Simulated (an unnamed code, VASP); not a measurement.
## One calculation of KCl, two programs

File POSCAR:

```
KCl
1.0
    3.7711682906      0.0350718651      0.0000000000
    0.0350718651      3.7711682906      0.0000000000
    0.0000000000      0.0000000000      3.7711682906
K Cl
1 1
Direct
    0.0000000000      0.0000000000      0.0000000000
    0.5000000000      0.5000000000      0.5000000000
```

INCAR.step1

```
SYSTEM = KCl
ALGO = Normal
EDIFF = 1E-4
ENCUT = 520
GGA = PE
ISMEAR = 0
LASPH = .True.
LCHARG = .False.
LREAL = .False.
LWAVE = .True.
NBANDS = 15
NELM = 100
PREC = Accurate
SIGMA = 0.01
```

The input INCAR.step2:

```
SYSTEM = KCl
ALGO = Normal
EDIFF = 1E-6
ENCUT = 520
ISIF = 2
ISMEAR = 0
ISTART = 1
LASPH = .True.
LCHARG = .True.
LELF = .True.
LMIXTAU = .True.
LREAL = .False.
LVHAR = .True.
LWAVE = .False.
METAGGA = R2SCAN
NBANDS = 15
NELM = 100
PREC = Accurate
SIGMA = 0.01
```

The input KPOINTS:

```
k-points
0
Gamma
  8 8 8
  0 0 0
```

Input for the unnamed code:

```yaml
crystal:
  lattice:
    - [3.7711682906, 0.0350718651, 0.0]
    - [0.0350718651, 3.7711682906, 0.0]
    - [0.0, 0.0, 3.7711682906]
  atoms:
    - { symbol: K, position: [0.0, 0.0, 0.0] }
    - { symbol: Cl, position: [0.5, 0.5, 0.5] }
kpoints:
  mp_grid: { grid: [8, 8, 8] }
  band_path:
    path: [[0.0, 0.0, 0.0], [0.0, 0.5, 0.0], [0.5, 0.5, 0.0], [0.5, 0.5, 0.5]]
    npoints: 1
hamiltonian:
  xc: r2scan
scf:
  occupations: { method: fixed }
  n_extra_bands: 4
output:
  forces: true
  stress: true
  eigenvalues: true
  write_density: true
  write_potential: true
  elf: true
  volumetric_format: npy
```

Change from the starting cell: shear_xy strain +1.9%.

Alike in both runs: task single point; functional r2SCAN; k mesh 8 × 8 × 8; no spin polarisation.

|  | VASP | unnamed code |
| --- | --- | --- |
| version | VASP 6.6.1 | unnamed code |
| potentials or method | VASP PAW PBE potentials, release 64 (K_sv, Cl) | plane waves, PAW |
| plane-wave cutoff (eV) | 520 | 500 |
| occupations | gaussian, width 0.01 eV | fixed |
| valence electrons in the cell | 16 | 16 |

```csv
,VASP,unnamed code,unnamed code less VASP
gap on the k mesh at the Fermi level (eV),5.81,5.80,-0.006
pressure (GPa),0.0,0.0,+0.04
"traceless stress, the component that is largest in VASP (GPa)",-0.15,-0.15,+0.004
```

VASP's potentials were made for PBE, not for r2SCAN.

Time and hardware:

- unnamed code: 8.5 s of wall time on 4 threads (processor not recorded), started by `dft run input.yaml --threads 4 --pin off --max-ram 3686MiB --backend cpu --events-out ev --progress --plain --runs-dir out`.

Each run was timed once on a shared host, so it is rough. A time includes anything else that the run computed. The unnamed code was a development build.
